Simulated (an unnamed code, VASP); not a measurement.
# Ge: VASP beside the unnamed code

```
Ge
1.0
     4.22400    0.00000    0.00000
    -2.11200    3.65809    0.00000
     0.00000    0.00000   28.00000
Ge
2
Cartesian
  0.0000 2.4387 14.2935
  2.1120 1.2194 13.7065
```

Alike in both runs: task single point; functional PBE; dispersion D3(BJ); k mesh 12 × 12 × 1; occupations gaussian, width 0.1 eV; no spin polarisation.

```csv
,VASP,unnamed code
version,VASP 6.6.1,unnamed code
potentials or method,"VASP PAW PBE potentials, release 64 (Ge_d)","scalar-relativistic, plane waves, PAW"
plane-wave cutoff (eV),520,420
valence electrons in the cell,28,28
```

VASP gave:

* gap on the k mesh at the Fermi level (eV): none
* rms of the force components (eV/Å): 0.079

Which values does the unnamed code return?

gap on the k mesh at the Fermi level (eV): none; rms of the force components (eV/Å): 0.077.

Atom by atom the forces differ by 0.002 eV/Å (rms over components). A gap of «none» marks a metal or a gap that the smearing closes.

Run times:

- unnamed code: 16 s of wall time on 1 thread of an Arm Neoverse N1, started by `dft run input.yaml --threads 1 --pin off --max-ram 3072MiB --backend cpu --events-out ev --progress --plain --runs-dir out`.

Each run was timed once on a host shared with other jobs, which can slow it. A run may also have computed things that aren't shown. The unnamed code was a development build.
